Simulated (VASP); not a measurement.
A run of VASP 6.6.1 is set up as follows.

The input INCAR:

```
SYSTEM = MgCdTeS
  ALGO = Normal
  EDIFF = 1E-7
  EDIFFG = -0.04
  ENCUT = 600
  GGA = PE
  GGA_COMPAT = .False.
  IBRION = 2
  ISIF = 3
  ISMEAR = 0
  LASPH = .True.
  LCHARG = .False.
  LREAL = .False.
  LWAVE = .False.
  NELM = 120
  NELMIN = 4
  NSW = 90
  PREC = Accurate
  SIGMA = 0.1
```

KPOINTS

```
k-points
0
Gamma
  6 6 4
  0 0 0
```

Contents of POSCAR:

```
MgCdTeS
1.0
    4.7238822100      0.0000000000      0.0000000000
   -2.3619411100      4.0910020000      0.0000000000
    0.0000000000      0.0000000000      5.5006896000
Mg Cd Te S
1 1 1 1
Direct
    0.3333333300      0.6666666700      0.0046010000
    0.0000000000      0.0000000000      0.4580490000
    0.6666666700      0.3333333300      0.5612959900
    0.0000000000      0.0000000000      0.1052520000
```

Potentials or basis: VASP PAW PBE potentials, release 64 (Mg, Cd, Te, S).

The run is started by

```bash
$ cat potpaw_PBE.64/Mg/POTCAR potpaw_PBE.64/Cd/POTCAR potpaw_PBE.64/Te/POTCAR potpaw_PBE.64/S/POTCAR > POTCAR
$ mpirun -np 1 vasp_std > vasp.out
```

(1) Estimate the relaxed cell.

(2) Predict the band gap on the k mesh.

## Answers

(1) a = 4.212 Å, b = 4.212 Å, c = 6.995 Å, α = 90.00°, β = 90.00°, γ = 120.00°.

(2) 0.84 eV.

Caveat: a cell axis changed by over 15 % at a fixed basis, so the end point is rough; spin-orbit coupling is left out, which moves the levels of the heavy elements.

Time and hardware: the PBE cell relaxation behind this (4 atoms in its input) needed 32 min of wall time on one MPI rank of Intel Xeon 8259CL. The host was shared, so the time is rough.
